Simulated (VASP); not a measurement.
# Sn4S8F (a cell with a defect) in VASP: further runs, part 2 of 2

VASP 6.6.1.

### Step 3. Single point, PBE+D3(BJ), collinear spin, zero start

Contents of INCAR:

```
SYSTEM = Sn4S8F
ALGO = Normal
EDIFF = 1E-7
ENCUT = 520
GGA = PE
ISIF = 2
ISMEAR = 0
ISPIN = 2
IVDW = 12
LASPH = .TRUE.
LCHARG = .TRUE.
LELF = .TRUE.
LORBIT = 11
LREAL = .FALSE.
LVHAR = .TRUE.
LWAVE = .FALSE.
MAGMOM = 0 0 0 0 0 0 0 0 0 0 0 0 0
NBANDS = 72
NELM = 150
PREC = Accurate
SIGMA = 0.05
```

Contents of KPOINTS:

```
k-points
0
G
  2 2 3
  0 0 0
```

Contents of POSCAR:

```
Sn4S8F
1.0
   -3.6050000000     -6.2440430000      0.0000000000
    5.4075000000     -3.1220220000      0.0000000000
    0.0000000000      0.0000000000      5.4600000000
Sn S F
4 8 1
Direct
    0.7571501631      0.4916326099      0.0113996337
    0.4954321588     -0.0018855418     -0.0049888278
    0.2440152744      0.4921512833      0.0113300366
   -0.0010949913     -0.0098192221     -0.0916589744
    0.5011656143      0.6550243254      0.7544617216
    0.5001114719      0.3253469914      0.2715677656
    0.2629272594      0.1669081405      0.7035307692
    0.1909788411      0.8298153901      0.2521291209
    0.0013534122      0.6258217385      0.7037749084
    0.0005506243      0.2900824781      0.2454496337
    0.7329880427      0.1646074700      0.7067435897
    0.8184136694      0.8254944573      0.2551362637
    0.5069246840      0.8155392484      0.3149963370
```

Potentials or basis: VASP PAW PBE potentials, release 64 (Sn_d, S, F).

Launch:

```
$ cat potpaw_PBE.64/Sn_d/POTCAR potpaw_PBE.64/S/POTCAR potpaw_PBE.64/F/POTCAR > POTCAR
$ mpirun -np 1 vasp_std > vasp.out
```

OUTCAR:

```text
SYSTEM = Sn4S8F
   EDIFF = 1E-7
   ENCUT = 520
   GGA = PE
   ISIF = 2
   ISMEAR = 0
   ISPIN = 2
   IVDW = 12
   LASPH = .TRUE.
   LORBIT = 11
   LREAL = .FALSE.
   NELM = 150
   PREC = Accurate
 IVDW          = 12

 ion  position               nearest neighbor table
   1  0.757  0.492  0.011-  10 2.51  12 2.51   5 2.53   6 2.56   9 2.57  11 2.64   3 3.51   4 3.61
                             2 3.61   4 3.63   2 3.68   3 3.70
   2  0.495  0.998  0.995-  13 2.09   5 2.51   7 2.54   6 2.54  11 2.55   8 2.81  12 2.93   3 3.58
                             4 3.61   1 3.61   3 3.64   4 3.66   1 3.68
   3  0.244  0.492  0.011-  10 2.51   8 2.51   5 2.54   6 2.55   9 2.56   7 2.64   1 3.51   2 3.58
                             4 3.62   4 3.64   2 3.64   1 3.70
   4  0.999  0.990  0.908-  11 2.46   7 2.47  12 2.52   9 2.53   8 2.54  10 2.63   2 3.61   1 3.61
                             3 3.62   1 3.63   3 3.64   2 3.66
   5  0.501  0.655  0.754-   2 2.51   1 2.53   3 2.54
   6  0.500  0.325  0.272-   2 2.54   3 2.55   1 2.56
   7  0.263  0.167  0.704-   4 2.47   2 2.54   3 2.64
   8  0.191  0.830  0.252-  13 2.31   3 2.51   4 2.54  12 2.69   2 2.81
   9  0.001  0.626  0.704-   4 2.53   3 2.56   1 2.57
  10  0.001  0.290  0.245-   1 2.51   3 2.51   4 2.63
  11  0.733  0.165  0.707-   4 2.46   2 2.55   1 2.64
  12  0.818  0.825  0.255-  13 2.27   1 2.51   4 2.52   8 2.69   2 2.93
  13  0.507  0.816  0.315-   2 2.09  12 2.27   8 2.31

  LATTYP: Found a simple orthorhombic cell.
 ALAT       =     5.4600000000
 B/A-ratio  =     1.1435976870
 C/A-ratio  =     1.3205127949

  Lattice vectors:

 A1 = (   0.0000000000,   0.0000000000,  -5.4600000000)
 A2 = (   5.4075000000,  -3.1220220000,   0.0000000000)
 A3 = (  -3.6050000000,  -6.2440430000,   0.0000000000)

Analysis of symmetry for initial positions (statically):
=====================================================================
 Subroutine PRICEL returns:
 Original cell was already a primitive cell.

 Routine SETGRP: Setting up the symmetry group for a
 simple orthorhombic supercell.

 Subroutine GETGRP returns: Found  1 space group operations
 (whereof  1 operations were pure point group operations)
 out of a pool of  8 trial point group operations.

The static configuration has the point symmetry C_1 .

Analysis of symmetry for dynamics (positions and initial velocities):
=====================================================================
 Subroutine PRICEL returns:
 Original cell was already a primitive cell.

 Routine SETGRP: Setting up the symmetry group for a
 simple orthorhombic supercell.

 Subroutine GETGRP returns: Found  1 space group operations
 (whereof  1 operations were pure point group operations)
 out of a pool of  8 trial point group operations.

The dynamic configuration has the point symmetry C_1 .

Analysis of structural, dynamic, and magnetic symmetry:
=====================================================================
 Subroutine PRICEL returns:
 Original cell was already a primitive cell.

 Routine SETGRP: Setting up the symmetry group for a
 simple orthorhombic supercell.

 Subroutine GETGRP returns: Found  1 space group operations
 (whereof  1 operations were pure point group operations)
 out of a pool of  8 trial point group operations.

[... 133 lines left out ...]
   IVDW    =    12    specifies the selected vdW correction
   LEPSILON=     F    determine dielectric tensor
   LRPA    =     F    only Hartree local field effects (RPA)
 spin polarized calculation
 Gauss-broadening in eV      SIGMA  =   0.05
  energy-cutoff  :      520.00
  volume of cell :      245.81
 maximum number of plane-waves:      6653
 NGX is ok and might be reduce to    54
   NGX = 27   NGY = 23   NGZ = 21

 number of electron     110.9999988 magnetization      -0.0000000

 number of electron     110.9999988 magnetization       0.0000000

 Free energy of the ion-electron system (eV)
  ---------------------------------------------------
  ext. energy  EPLUGINS =         0.00000000
  ---------------------------------------------------
  free energy    TOTEN  =       -53.43989393 eV

  energy without entropy =      -53.43989393  energy(sigma->0) =      -53.43989393

 E-fermi :   7.3628     XC(G=0): -10.4008

 val. band max:        7.1101629029   @ k =   0.5000   0.5000   0.0000
 cond. band min:       7.6110444220   @ k =   0.0000   0.5000   0.3333
 fundamental gap:      0.5008815191
 Fermi energy:         7.3628312614

 spin component 1

 k-point     1 :       0.0000    0.0000    0.0000
  band No.  band energies     occupation
      1     -16.7404      1.00000
      2     -14.9435      1.00000
      3     -14.9266      1.00000
      4     -14.8646      1.00000
      5     -14.8526      1.00000
      6     -14.8398      1.00000
[... 549 lines left out ...]
     66      12.2156      0.00000
     67      12.3005      0.00000
 Fermi energy:         7.3628312614

 spin component 2

 k-point     1 :       0.0000    0.0000    0.0000
  band No.  band energies     occupation
      1     -16.7404      1.00000
      2     -14.9435      1.00000
      3     -14.9266      1.00000
      4     -14.8646      1.00000
      5     -14.8526      1.00000
      6     -14.8398      1.00000
[... 549 lines left out ...]
     66      12.2156      0.00000
     67      12.3005      0.00000
 [bands above 67 left out]

------------------------ aborting loop because EDIFF is reached ----------------------------------------

 Edisp (eV)   -4.54947

 E8    (eV) :    -1.8445

  FORCE on cell =-STRESS in cart. coord.  units (eV):
  Direction    XX          YY          ZZ          XY          YZ          ZX
  --------------------------------------------------------------------------------------
  -------------------------------------------------------------------------------------
  Total      11.55898    12.98268    10.61511     2.07432     1.38228    -2.66160
  in kB      75.34185    84.62155    69.18968    13.52052     9.00972   -17.34840
  external pressure =       76.38 kB  Pullay stress =        0.00 kB

 VOLUME and BASIS-vectors are now :
 -----------------------------------------------------------------------------
  energy-cutoff  :      520.00
  volume of cell :      245.81
      direct lattice vectors                 reciprocal lattice vectors
    -3.605000000 -6.244043000  0.000000000    -0.069348136 -0.120114479  0.000000000
     5.407500000 -3.122022000  0.000000000     0.138696250 -0.080076319  0.000000000
     0.000000000  0.000000000  5.460000000     0.000000000  0.000000000  0.183150183

 POSITION                                       TOTAL-FORCE (eV/Angst)
 -----------------------------------------------------------------------------------
     -0.07102     -6.26257      0.06224         0.009842     -0.010081     -0.004736
      3.61127     -6.20964      5.43276         0.043575     -0.031660     -0.097334
      1.78163     -3.06015      0.06186         0.014257     -0.007871     -0.007551
      1.75335     -9.32857      4.95954         0.003136      0.004299     -0.011179
      1.73534     -5.17430      4.11936         0.000788      0.006547      0.017344
     -0.04359     -4.13846      1.48276        -0.018220      0.012882     -0.014320
     -0.04530     -2.16282      3.84128        -0.020096      0.017168      0.005556
      3.79875     -3.78318      1.37663        -0.023031     -0.004934      0.008317
      3.37925     -1.96228      3.84261         0.017305     -0.021661      0.019095
      1.56664     -0.90908      1.34016         0.023534     -0.012118      0.004010
     -1.75231     -5.09072      3.85882        -0.006997     -0.000704      0.003578
      1.51348     -7.68742      1.39304        -0.003393      0.021039      0.014634
      2.58256     -5.71139      1.71988        -0.040700      0.027094      0.062587
 -----------------------------------------------------------------------------------
    total drift:                                0.000704     -0.000229      0.000067

  FREE ENERGIE OF THE ION-ELECTRON SYSTEM (eV)
  ---------------------------------------------------
  free  energy   TOTEN  =       -57.9893591689 eV

  energy  without entropy=      -57.9893591689  energy(sigma->0) =      -57.98935917

 total charge

# of ion       s       p       d       tot
------------------------------------------
    1        1.029   1.075  10.159  12.263
    2        1.038   1.005  10.163  12.206
    3        1.030   1.077  10.159  12.266
    4        1.038   1.117  10.169  12.324
    5        1.372   2.353   0.000   3.726
    6        1.372   2.341   0.000   3.712
    7        1.372   2.342   0.000   3.715
    8        1.394   2.279   0.000   3.673
    9        1.372   2.342   0.000   3.714
   10        1.367   2.363   0.000   3.731
   11        1.372   2.343   0.000   3.714
   12        1.395   2.275   0.000   3.671
   13        1.769   4.287   0.000   6.056
--------------------------------------------------
tot         16.921  27.200  40.649  84.771

 magnetization (x)

# of ion       s       p       d       tot
------------------------------------------
    1       -0.000  -0.000   0.000  -0.000
    2       -0.000  -0.000   0.000  -0.000
    3       -0.000  -0.000   0.000  -0.000
    4       -0.000  -0.000   0.000  -0.000
    5        0.000  -0.000   0.000  -0.000
    6        0.000  -0.000   0.000  -0.000
    7        0.000   0.000   0.000   0.000
    8       -0.000   0.000   0.000   0.000
    9       -0.000   0.000   0.000   0.000
   10        0.000   0.000   0.000   0.000
   11        0.000   0.000   0.000   0.000
   12       -0.000   0.000   0.000   0.000
   13        0.000   0.000   0.000   0.000
--------------------------------------------------
tot         -0.000  -0.000   0.000  -0.000
```

Run time: 9.4 min. Hardware: 1 thread of Oxide Virtual Turin-like, shared host; peak memory 0.47 GiB.

Results:

```
Free energy                                           : -57.9894 eV
Pressure                                              : 7.6 GPa
Largest force                                         : 0.111 eV/Å
Net moment                                            : 0.00 μB per cell
Valence electrons inside the program's atomic spheres : Sn 12.26, 12.21, 12.27, 12.32; S 3.73, 3.71, 3.67 (each value once); F 6.06
Dispersion energy per atom                            : -0.350 eV
```

Forces in eV/Å, atoms in the order of the input:
```
Sn   0.010 -0.010 -0.005
Sn   0.044 -0.032 -0.097
Sn   0.014 -0.008 -0.008
Sn   0.003  0.004 -0.011
S    0.001  0.007  0.017
S   -0.018  0.013 -0.014
S   -0.020  0.017  0.006
S   -0.023 -0.005  0.008
S    0.017 -0.022  0.019
S    0.024 -0.012  0.004
S   -0.007 -0.001  0.004
S   -0.003  0.021  0.015
F   -0.041  0.027  0.063
```

Stress tensor (GPa, compression positive):
```
 7.53  1.35 -1.73
 1.35  8.46  0.90
-1.73  0.90  6.92
```

Caveat: the k points lie up to 0.50 Å⁻¹ apart; no moment was typed at the start, so none could form; spin-orbit coupling is left out, which moves the levels of the heavy elements.
